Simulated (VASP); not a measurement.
# CsTl in VASP: a series of runs

Runs on CsTl. Level: PBE. Tasks: relaxation of cell and atoms, single point.

Everything below comes from runs of VASP 6.6.1. Logs are shortened: lines on timing, memory, paths and dates and some standing lists are left out, and cuts for length are marked.

## (1) The cell of the first run

It takes space group Pm-3m (No. 221, cubic). Conventional cell: a = 4.523 Å, b = 4.523 Å, c = 4.523 Å, α = 90.00°, β = 90.00°, γ = 90.00°. Within 5.1 Å of Cs (site symmetry m-3m) lie 8 Tl at 3.92 Å and 6 Cs at 4.52 Å. Tl (site symmetry m-3m) has 8 Cs at 3.92 Å and 6 Tl at 4.52 Å within 5.1 Å.

The cell was generated, and may not be a known phase.

## (2) Relaxation of cell and atoms, PBE

Input file INCAR:

```
  ALGO = Fast
  EDIFF = 1E-6
  EDIFFG = -0.01
  ENCUT = 600
  GGA = PE
  IBRION = 2
  ISIF = 3
  ISMEAR = 0
  LASPH = T
  LCHARG = F
  LREAL = F
  LWAVE = F
  NELM = 100
  NSW = 100
  PREC = Accurate
  SIGMA = 0.1
```

Input file KPOINTS:

```
k-points
0
Gamma
  12 12 12
```

Input file POSCAR:

```
CsTl
1.0
    4.5226712400      0.0000000000      0.0000000000
    0.0000000000      4.5226712400      0.0000000000
    0.0000000000      0.0000000000      4.5226712400
Cs Tl
1 1
Direct
    0.5000000000      0.5000000000      0.5000000000
    0.0000000000      0.0000000000      0.0000000000
```

Potentials or basis: VASP PAW PBE potentials, release 64 (Cs_sv, Tl_d).

Launch:

```bash
cat potpaw_PBE.64/Cs_sv/POTCAR potpaw_PBE.64/Tl_d/POTCAR > POTCAR
mpirun -np 1 vasp_std > vasp.out
```

OUTCAR:

```text
EDIFF = 1E-6
   EDIFFG = -0.01
   ENCUT = 600
   GGA = PE
   IBRION = 2
   ISIF = 3
   ISMEAR = 0
   LASPH = T
   LREAL = F
   NELM = 100
   NSW = 100
   PREC = Accurate

 ion  position               nearest neighbor table
   1  0.500  0.500  0.500-
   2  0.000  0.000  0.000-

  LATTYP: Found a simple cubic cell.
 ALAT       =     4.5226712400

  Lattice vectors:

 A1 = (   4.5226712400,   0.0000000000,   0.0000000000)
 A2 = (   0.0000000000,   4.5226712400,   0.0000000000)
 A3 = (   0.0000000000,   0.0000000000,   4.5226712400)

Analysis of symmetry for initial positions (statically):
=====================================================================
 Subroutine PRICEL returns:
 Original cell was already a primitive cell.

 Routine SETGRP: Setting up the symmetry group for a
 simple cubic supercell.

 Subroutine GETGRP returns: Found 48 space group operations
 (whereof 48 operations were pure point group operations)
 out of a pool of 48 trial point group operations.

The static configuration has the point symmetry O_h .

Analysis of symmetry for dynamics (positions and initial velocities):
=====================================================================
 Subroutine PRICEL returns:
 Original cell was already a primitive cell.

 Routine SETGRP: Setting up the symmetry group for a
 simple cubic supercell.

 Subroutine GETGRP returns: Found 48 space group operations
 (whereof 48 operations were pure point group operations)
 out of a pool of 48 trial point group operations.

The dynamic configuration has the point symmetry O_h .

 Subroutine INISYM returns: Found 48 space group operations
 (whereof 48 operations are pure point group operations),
 and found     1 'primitive' translations

----------------------------------------------------------------------------------------

                                     Primitive cell

  volume of cell :      92.5092

  direct lattice vectors                    reciprocal lattice vectors
     4.522671240  0.000000000  0.000000000     0.221108267  0.000000000  0.000000000
     0.000000000  4.522671240  0.000000000     0.000000000  0.221108267  0.000000000
     0.000000000  0.000000000  4.522671240     0.000000000  0.000000000  0.221108267

  length of vectors
     4.522671240  4.522671240  4.522671240     0.221108267  0.221108267  0.221108267

  position of ions in fractional coordinates (direct lattice)
     0.500000000  0.500000000  0.500000000
     0.000000000  0.000000000  0.000000000

  ion indices of the primitive-cell ions
[... 99 lines left out ...]
   LORBIT       =      0    0 simple, 1 ext, 2 COOP (PROOUT), +10 PAW based schemes
   GGA     = PE    functional components
   LHFCALC =     F    Hartree Fock is set to
   AEXX    =    0.0000 exact exchange contribution
   IVDW    =     0    specifies the selected vdW correction
   LEPSILON=     F    determine dielectric tensor
   LRPA    =     F    only Hartree local field effects (RPA)
 conjugate gradient relaxation of ions
 non-spin polarized calculation
 RMM-DIIS sequential band-by-band and
 Gauss-broadening in eV      SIGMA  =   0.10
  energy-cutoff  :      600.00
  volume of cell :       92.51
 maximum number of plane-waves:      3136
   NGX = 19   NGY = 19   NGZ = 19

--------------------------------------- Ionic step        1  -------------------------------------------

 number of electron      22.0000002 magnetization

 Free energy of the ion-electron system (eV)
  ---------------------------------------------------
  ext. energy  EPLUGINS =         0.00000000
  ---------------------------------------------------
  free energy    TOTEN  =        -2.89964509 eV

  energy without entropy =       -2.88678141  energy(sigma->0) =       -2.89321325

------------------------ aborting loop because EDIFF is reached ----------------------------------------

  FORCE on cell =-STRESS in cart. coord.  units (eV):
  Direction    XX          YY          ZZ          XY          YZ          ZX
  --------------------------------------------------------------------------------------
  -------------------------------------------------------------------------------------
  Total        0.4831596      0.4831596      0.4831596      0.0000000      0.0000000     -0.0000000
  in kB        8.3678940      8.3678940      8.3678940      0.0000000      0.0000000     -0.0000000
  external PRESSURE =       8.3678940 kB  Pullay stress =       0.0000000 kB
[... 95 lines left out ...]
--------------------------------------- Ionic step        4  -------------------------------------------

 number of electron      21.9999994 magnetization

 Free energy of the ion-electron system (eV)
  ---------------------------------------------------
  ext. energy  EPLUGINS =         0.00000000
  ---------------------------------------------------
  free energy    TOTEN  =        -2.92087790 eV

  energy without entropy =       -2.90694002  energy(sigma->0) =       -2.91390896

 E-fermi :   2.5068     XC(G=0):  -7.7670

 val. band max:        2.5032905947   @ k =   0.5000   0.4167   0.0833
 cond. band min:       2.5141792470   @ k =   0.4167   0.3333   0.2500
 fundamental gap:      0.0108886523
 Fermi energy:         2.5067775012

 k-point     1 :       0.0000    0.0000    0.0000
  band No.  band energies     occupation
      1     -20.1232      2.00000
      2      -9.2024      2.00000
      3      -9.2024      2.00000
      4      -9.1805      2.00000
      5      -9.1805      2.00000
      6      -9.1805      2.00000
      7      -6.8541      2.00000
      8      -6.8541      2.00000
      9      -6.8541      2.00000
     10      -4.1929      2.00000
     11       4.5314      0.00000
     12       4.5314      0.00000
     13       4.8105      0.00000
     14       4.8105      0.00000
[... 401 lines left out ...]
      2      -9.2026      2.00000
      3      -9.1940      2.00000
      4      -9.1889      2.00000
      5      -9.1854      2.00000
      6      -9.1534      2.00000
      7      -7.1819      2.00000
      8      -7.0817      2.00000
      9      -6.7822      2.00000
     10      -3.4574      2.00000
     11       2.2176      1.99996
     12       2.9320      0.00000
     13       4.8719      0.00000
     14       5.1614      0.00000
     15       6.5588      0.00000

 [... further k-points ...]

------------------------ aborting loop because EDIFF is reached ----------------------------------------

  FORCE on cell =-STRESS in cart. coord.  units (eV):
  Direction    XX          YY          ZZ          XY          YZ          ZX
  --------------------------------------------------------------------------------------
  -------------------------------------------------------------------------------------
  Total       -0.0118401     -0.0118401     -0.0118401      0.0000000      0.0000000      0.0000000
  in kB       -0.1867011     -0.1867011     -0.1867011      0.0000000      0.0000000      0.0000000
  external PRESSURE =      -0.1867011 kB  Pullay stress =       0.0000000 kB
[... 17 lines left out ...]
  FREE ENERGIE OF THE ION-ELECTRON SYSTEM (eV)
  ---------------------------------------------------
  free  energy   TOTEN  =        -2.9208778978 eV

  energy  without entropy=       -2.9069400244  energy(sigma->0) =       -2.91390896

 reached required accuracy - stopping structural energy minimisation
```

OSZICAR:

```text
N       E                     dE             d eps       ncg     rms          rms(c)
DAV:   1     0.130859519974E+03    0.13086E+03   -0.11027E+04  2544   0.138E+03
DAV:   2     0.387888653594E+01   -0.12698E+03   -0.12539E+03  3060   0.258E+02
DAV:   3    -0.287209676989E+01   -0.67510E+01   -0.67328E+01  2695   0.520E+01
[... 40 lines left out ...]
RMM:   5    -0.292088377456E+01   -0.16701E-04   -0.21189E-03  2598   0.323E-01    0.599E-02
RMM:   6    -0.292087992984E+01    0.38447E-05   -0.14853E-04  2648   0.967E-02    0.248E-02
RMM:   7    -0.292087942327E+01    0.50656E-06   -0.24893E-05  2591   0.456E-02    0.897E-03
RMM:   8    -0.292087840926E+01    0.10140E-05   -0.31473E-06  1821   0.136E-02    0.252E-03
RMM:   9    -0.292087789784E+01    0.51142E-06   -0.52237E-07  1553   0.560E-03
   4 F= -.29208779E+01 E0= -.29139090E+01  d E =-.212328E-01
```

It took 2.4 min on 1 thread of Intel Xeon Platinum 8488C (Sapphire Rapids), shared host; peak memory 0.33 GiB.

Results:

| Item | Value |
| --- | --- |
| Free energy | -2.9209 eV |
| Relaxed volume | 50.80 Å³/atom |
| Relaxed cell | a = 4.666 Å, b = 4.666 Å, c = 4.666 Å, α = 90.00°, β = 90.00°, γ = 90.00° |
| Space group after relaxing (to 0.1 Å) | Pm-3m (No. 221) |
| Energy gained by relaxing | 10.6 meV/atom |
| Ionic steps | 4 |
| Pressure after relaxing | 0.0 GPa |
| Band gap on the k mesh | zero (bands 11 and 12 overlap by 2.64 eV) |

The path:
| step | energy change (eV) | largest force (eV/Å) | pressure (GPa) | volume (Å³) |
| --- | --- | --- | --- | --- |
| 1 | 0.0000 | 0.0000 | 0.84 | 92.51 |
| 2 | -0.0133 | 0.0000 | 0.48 | 95.78 |
| 3 | -0.0199 | 0.0000 | -0.17 | 103.90 |
| 4 | -0.0212 | 0.0000 | -0.02 | 101.61 |

Final structure:
```xyz
2
Lattice="4.6663 0.0000 0.0000 0.0000 4.6663 0.0000 0.0000 0.0000 4.6663" Properties=species:S:1:pos:R:3 pbc="T T T"
Cs    2.3332    2.3332    2.3332
Tl    0.0000    0.0000    0.0000
```

Caveat: spin-orbit coupling is left out, which moves the levels of the heavy elements.

## (3) Single point, PBE

Input file INCAR:

```
SYSTEM = CsTl
PREC = Accurate ; ENCUT = 520
EDIFF = 1E-6 ; ISMEAR = 0
SIGMA = 0.2 ; LREAL = .False.
LASPH = .True. ; NELM = 60
ALGO = Fast ; ISIF = 2
LWAVE = .False. ; LCHARG = .True.
GGA = PE ; LELF = .True.
LVHAR = .True. ; NBANDS = 30
```

Input file KPOINTS:

```
Automatic mesh
0
Gamma
  6 6 4
  0 0 0
```

Input file POSCAR:

```
CsTl
1.0
   -0.0046360855      4.6736137772     -0.0066905852
   -0.0078873665     -0.0068735614      4.6309793463
    9.3918534018     -0.0089756023     -0.0149843025
Cs Tl
2 2
Direct
    0.5010239479      0.5004709341      0.2495136805
    0.4999314325      0.4995153794      0.7501064495
   -0.0007474572     -0.0017090941     -0.0021075056
   -0.0002079232      0.0017227807      0.5024873756
```

Potentials or basis: VASP PAW PBE potentials, release 64 (Cs_sv, Tl_d).

Launch:

```bash
cat potpaw_PBE.64/Cs_sv/POTCAR potpaw_PBE.64/Tl_d/POTCAR > POTCAR
mpirun -np 1 vasp_std > vasp.out
```

It took 3.5 min on 1 thread of Intel Xeon Platinum 8488C (Sapphire Rapids), shared host; peak memory 0.55 GiB.

The run converged. Its results:

```
Free energy            : -5.8923 eV
Pressure               : 0.0 GPa
Largest force          : 0.009 eV/Å
Band gap on the k mesh : zero (bands 22 and 23 overlap by 2.24 eV)
```

Forces in eV/Å, atoms in the order of the input:
```
Cs   0.007 -0.005 -0.002
Cs  -0.001 -0.001  0.002
Tl   0.000  0.005  0.007
Tl  -0.006  0.002 -0.007
```

Levels at points of the mesh, in eV from the Fermi level:
```tsv
k point	band 20	band 21	band 22	band 23	band 24	band 25
(0.00, 0.00, 0.00)	-5.89	-1.35	1.61	1.71	1.99	2.03
(0.50, 0.00, 0.00)	-5.88	-1.35	0.17	0.20	1.57	1.72
(0.00, 0.50, 0.00)	-5.87	-1.35	0.16	0.22	1.59	1.64
(0.50, 0.50, 0.00)	-5.55	-0.64	-0.63	-0.63	0.17	0.21
(0.00, 0.00, 0.50)	-6.30	-0.21	-0.18	1.92	1.93	2.01
(0.50, 0.00, 0.50)	-5.95	-0.75	-0.72	0.72	0.77	2.13
(0.00, 0.50, 0.50)	-5.93	-0.75	-0.72	0.74	0.79	2.05
(0.50, 0.50, 0.50)	-5.78	-0.28	-0.26	-0.26	-0.25	0.49
```

Caveat: spin-orbit coupling is left out, which moves the levels of the heavy elements.

The gap in the log of VASP goes by the Fermi energy; the results here count the filled bands.